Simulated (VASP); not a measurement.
# MgZr2O3: relaxation of cell and atoms with PBE

MgZr2O3:

```xyz
6
Lattice="3.1543 0.0000 0.0000 -1.5771 2.7317 0.0000 0.0000 0.0000 8.0518" Properties=species:S:1:pos:R:3 pbc="T T T"
Mg    0.0000    0.0000    4.0259
Zr    0.0000    1.8211    1.3261
Zr    1.5771    0.9106    6.7257
O     0.0000    1.8211    5.3544
O     1.5771    0.9106    2.6974
O     0.0000    0.0000    0.0000
```

The cell was generated, and may not be a known phase.

| Property | Result |
| --- | --- |
| Program | VASP 6.6.1 |
| Task | relaxation of cell and atoms |
| Functional | PBE |
| Potentials or basis | VASP PAW PBE potentials, release 64 (Mg, Zr_sv, O) |
| Cutoff | 600 eV |
| k mesh | 4 × 4 × 2 |
| Occupations | gaussian, width 0.15 eV |
| Spin | no spin polarisation |
| Dipole correction | no |
| Further INCAR settings | ALGO = Normal; EDIFF = 1e-07; IBRION = 2; EDIFFG = -0.08; NSW = 36; ISIF = 3 |

| Property | Result |
| --- | --- |
| Relaxed volume | 11.52 Å³/atom |
| Relaxed cell | a = 3.153 Å, b = 3.153 Å, c = 8.028 Å, α = 90.00°, β = 90.00°, γ = 120.00° |
| Space group after relaxing (to 0.1 Å) | P-3m1 (No. 164) |
| Energy gained by relaxing | 63.5 meV/atom |
| Ionic steps | 8 |
| Pressure after relaxing | -0.4 GPa |
| Largest force after relaxing | 0.032 eV/Å |
| Band gap on the k mesh | zero (bands 22 and 23 overlap by 0.20 eV) |

Forces in eV/Å, atoms in the order of the input:
```
Mg   0.000  0.000  0.000
Zr   0.000  0.000  0.032
Zr   0.000  0.000 -0.032
O    0.000  0.000 -0.001
O    0.000  0.000  0.001
O    0.000  0.000  0.000
```

Stress tensor (GPa, compression positive):
```
-0.71  0.00  0.00
 0.00 -0.71  0.00
 0.00  0.00  0.12
```

The path:
| step | energy change (eV) | largest force (eV/Å) | pressure (GPa) | volume (Å³) |
| --- | --- | --- | --- | --- |
| 1 | 0.0000 | 2.0507 | 2.75 | 69.38 |
| 2 | -0.2943 | 0.6266 | -4.00 | 71.39 |
| 3 | -0.2990 | 0.4942 | -3.57 | 71.17 |
| 4 | -0.3482 | 0.7143 | 1.60 | 68.86 |
| 5 | -0.3482 | 0.7116 | 1.55 | 68.88 |
| 6 | -0.3796 | 0.0490 | 0.58 | 68.78 |
| 7 | -0.3798 | 0.0396 | 0.50 | 68.77 |
| 8 | -0.3813 | 0.0317 | -0.44 | 69.13 |

Final structure:
```cif
data_structure
_symmetry_space_group_name_H-M 'P 1'
_symmetry_Int_Tables_number 1
_cell_length_a 3.1533
_cell_length_b 3.1533
_cell_length_c 8.0279
_cell_angle_alpha 90.000
_cell_angle_beta 90.000
_cell_angle_gamma 120.000
_cell_volume 69.13
loop_
_atom_site_label
_atom_site_type_symbol
_atom_site_fract_x
_atom_site_fract_y
_atom_site_fract_z
_atom_site_occupancy
Mg1 Mg 0.00000 0.00000 0.50000 1
Zr1 Zr 0.33333 0.66667 0.16265 1
Zr2 Zr 0.66667 0.33333 0.83735 1
O1 O 0.33333 0.66667 0.64534 1
O2 O 0.66667 0.33333 0.35466 1
O3 O 0.00000 0.00000 0.00000 1
```

Levels at points of the mesh, in eV from the Fermi level:
```
           k point  band 18  band 19  band 20  band 21  band 22  band 23  band 24  band 25  band 26
(0.00, 0.00, 0.00)    -5.04    -4.87    -4.87    -1.27    -0.18    -0.18    -0.16    -0.15     1.49
(0.50, 0.00, 0.00)    -5.70    -5.69    -5.48    -3.35    -0.39     2.16     2.95     3.00     3.12
(0.00, 0.00, 0.50)    -5.20    -5.12    -5.12    -1.08    -0.14    -0.14    -0.04     0.80     0.98
(0.50, 0.00, 0.50)    -5.91    -5.61    -5.27    -3.07    -0.63     2.17     2.47     3.01     3.16
```

It took 4.9 min on 1 thread of Intel Xeon 8259CL (shared host), peak memory 0.23 GiB.

Caveat: the k points lie up to 0.58 Å⁻¹ apart in the final cell.
